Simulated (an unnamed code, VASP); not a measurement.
**Yb in VASP and in the unnamed code**

```xyz
2
Lattice="3.5302 0.0000 0.0000 -1.7651 3.0573 0.0000 0.0000 0.0000 5.7942" Properties=species:S:1:pos:R:3 pbc="T T T"
Yb    0.0000    2.0382    1.4486
Yb    1.7651    1.0191    4.3457
```

Alike in both runs: task single point; functional PBE; k mesh 16 × 16 × 9; occupations fermi-dirac, width 0.1 eV; no spin polarisation.

|  | VASP | unnamed code |
| --- | --- | --- |
| version | VASP 6.6.1 | unnamed code |
| potentials or method | VASP PAW PBE potentials, release 64 (Yb) | plane waves (420 eV) with PAW, scalar-relativistic |
| plane-wave cutoff (eV) | 520 | 420 |
| valence electrons in the cell | 48 | 48 |

|  | VASP | unnamed code | unnamed code less VASP |
| --- | --- | --- | --- |
| pressure (GPa) | 2.2 | 2.9 | +0.69 |
| traceless stress, the component that is largest in VASP (GPa) | 0.10 | 0.05 | -0.052 |

Spin-orbit coupling is off throughout.
